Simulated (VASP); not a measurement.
Input of a VASP 6.6.1 run:

INCAR

```
  ALGO = Normal
  EDIFF = 1E-6
  ENCUT = 500
  GGA = PE
  GGA_COMPAT = F
  ISIF = 2
  ISMEAR = 0
  LASPH = T
  LCHARG = T
  LELF = T
  LREAL = F
  LVHAR = T
  LWAVE = F
  NBANDS = 15
  NELM = 120
  PREC = Accurate
  SIGMA = 0.15
```

KPOINTS

```
k-points
0
Gamma
  5 5 5
```

The input POSCAR:

```
SnH2
1.0
   -1.9523232591      1.9512678772      3.0414679243
    1.9523232591     -1.9512678772      3.0414679243
    1.9523232591      1.9512678772     -3.0414679243
Sn H
1 2
Direct
    0.5000000000      0.5000000000      0.0000000000
    0.0000000000      0.5000000000      0.5000000000
    0.5000000000      0.0000000000      0.5000000000
```

Potentials or basis: VASP PAW PBE potentials, release 64 (Sn_d, H).

Run with:

```bash
$ cat potpaw_PBE.64/Sn_d/POTCAR potpaw_PBE.64/H/POTCAR > POTCAR
$ mpirun -np 1 vasp_std > vasp.out
```

Task: Estimate the pressure.

Result: 0.2 GPa.

Task: What does it give for the band gap on the k mesh?

Result: Zero (band 8 reaches 6.88 eV, above the bottom of band 9 at 2.72 eV).

Stress tensor (GPa, compression positive):
```
0.17 0.00 0.00
0.00 0.26 0.00
0.00 0.00 0.28
```

Caveat: the k points lie up to 0.46 Å⁻¹ apart; spin-orbit coupling is left out, which moves the levels of the heavy elements.

The PBE single point behind this (3 atoms in its input) needed 37 s of wall time on one MPI rank of Intel Xeon 8259CL. The host was shared with other jobs, which can slow a run.
